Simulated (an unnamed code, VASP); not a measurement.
One calculation of InSe, two programs

Contents of INCAR:

```
ALGO = Normal
DIPOL = 0.5 0.5 0.410
EDIFF = 1E-6
ENCUT = 520
GGA = PE
IDIPOL = 3
ISIF = 2
ISMEAR = 0
IVDW = 12
LASPH = T
LCHARG = T
LDIPOL = T
LELF = T
LREAL = F
LVACPOTAV = T
LVHAR = T
LWAVE = F
NBANDS = 48
NELM = 60
PREC = Accurate
SIGMA = 0.05
```

The input KPOINTS:

```
k-points
0
Gamma
  9 9 1
```

File POSCAR:

```
InSe
1.0
    4.0266103543      0.0000000000      0.0000000000
   -2.0133051772      3.4871468580      0.0000000000
    0.0000000000      0.0000000000     28.2707106810
Se In
4 4
Direct
    0.0000000000      0.0000000000      0.1591753405
    0.0000000000      0.0000000000      0.3496677339
    0.6666666667      0.3333333333      0.4702872698
    0.6666666667      0.3333333333      0.6607796632
    0.6666666667      0.3333333333      0.2049979919
    0.6666666667      0.3333333333      0.3038451630
    0.0000000000      0.0000000000      0.5161099211
    0.0000000000      0.0000000000      0.6149570923
```

Input for the unnamed code:

```yaml
crystal:
  lattice:
    - [4.0266103543, 0.0, 0.0]
    - [-2.0133051772, 3.487146858, 0.0]
    - [0.0, 0.0, 28.270710681]
  atoms:
    - { symbol: Se, position: [0.0, 0.0, 0.1591753405] }
    - { symbol: In, position: [0.6666666667, 0.3333333333, 0.2049979919] }
    - { symbol: In, position: [0.6666666667, 0.3333333333, 0.303845163] }
    - { symbol: Se, position: [0.0, 0.0, 0.3496677339] }
    - { symbol: Se, position: [0.6666666667, 0.3333333333, 0.4702872698] }
    - { symbol: In, position: [0.0, 0.0, 0.5161099211] }
    - { symbol: In, position: [0.0, 0.0, 0.6149570923] }
    - { symbol: Se, position: [0.6666666667, 0.3333333333, 0.6607796632] }
basis:
  ecutwfc: 420
kpoints:
  mp_grid: { grid: [9, 9, 1] }
hamiltonian:
  xc: pbe
  pseudopotentials: { kind: paw, paw: { folder: soft_1 } }
  dispersion: d3bj
scf:
  occupations: { method: gaussian, width: 0.05 }
output:
  forces: true
  eigenvalues: true
efield:
  axis: 3
  dipole_correction: true
  ramp_width: 0.04
```

Alike in both runs: task single point; functional PBE; dispersion D3(BJ); k mesh 9 × 9 × 1; occupations gaussian, width 0.05 eV; no spin polarisation.

```csv
,VASP,unnamed code
version,VASP 6.6.1,unnamed code
potentials or method,"VASP PAW PBE potentials, release 64 (Se, In_d)","scalar-relativistic, plane waves, PAW"
plane-wave cutoff (eV),520,420
valence electrons in the cell,76,116
```

|  | VASP | unnamed code | unnamed code less VASP |
| --- | --- | --- | --- |
| gap on the k mesh at the Fermi level (eV) | 1.20 | 1.21 | +0.010 |
| least direct gap on the mesh (eV) | 1.24 | 1.25 | +0.010 |
| rms of the force components (eV/Å) | 0.022 | 0.019 | -0.0022 |

VASP's potentials hold 76 valence electrons a cell and the unnamed code's 116, so a difference there can come from the potentials and not from the codes.

Run times:

|  | unnamed code | VASP |
| --- | --- | --- |
| wall time | 74 s | not given |
| run on | 1 thread | 1 core |
| processor | AMD EPYC (Zen 3) | Intel Xeon Platinum 8559C (Emerald Rapids) |
| launch command | `dft run input.yaml --threads 1 --pin off --max-ram 3072MiB --backend cpu --events-out ev --progress --plain --runs-dir out` | `mpirun -np 1 vasp_std > vasp.out` |

Each time is that of a single run on a shared host, so it is rough. A time includes anything else that the run computed. The unnamed code was a development build. These times show the scale of the cost.
